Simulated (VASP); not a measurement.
Write the native input for VASP 6.6.1 that does the following.

- Task: single point
- Functional: PBE
- Potentials or basis: VASP PAW PBE potentials, release 64 (P)
- Cutoff: 520 eV
- k mesh: 8 × 4 × 4
- Occupations: gaussian, width 0.2 eV
- Spin: no spin polarisation
- Dipole correction: no
- Further INCAR settings: ALGO = Normal; EDIFF = 1e-06; NBANDS = 18

The structure of P lies in POSCAR:

```
P
1.0
    0.0000000000     -2.4444608410      0.0000000000
   -4.8889216819      0.0000000000      0.0000000000
    0.0000000000      0.0000000000     -4.8889216819
P
4
Direct
    0.0000000000      0.0000000000      0.0000000000
    0.0000000000      0.0000000000      0.5000000000
    1.0000000000      0.5000000000      0.0000000000
    1.0000000000      0.5000000000      0.5000000000
```

This isn't the form of P at room conditions, which is orthorhombic.

These files were run (other wordings do the same):

INCAR

```
ALGO = Normal
EDIFF = 1E-6
ENCUT = 520
GGA = PE
ISIF = 2
ISMEAR = 0
LASPH = True
LCHARG = True
LELF = True
LREAL = False
LVHAR = True
LWAVE = False
NBANDS = 18
NELM = 100
PREC = Accurate
SIGMA = 0.2
```

KPOINTS

```
k-points
0
Gamma
  8 4 4
```

Potentials or basis: VASP PAW PBE potentials, release 64 (P).

Launch:

```sh
$ cat potpaw_PBE.64/P/POTCAR > POTCAR
$ mpirun -np 1 vasp_std > vasp.out
```

Results of the run:

```yaml
Pressure: -0.3 GPa
Band_gap_on_the_k_mesh: zero (bands 10 and 11 overlap by 7.90 eV)
```

It took 8.5 s on 1 thread of AMD EPYC 9R45 96-Core Processor (Zen 5), with other jobs on the host, peak memory 0.13 GiB.
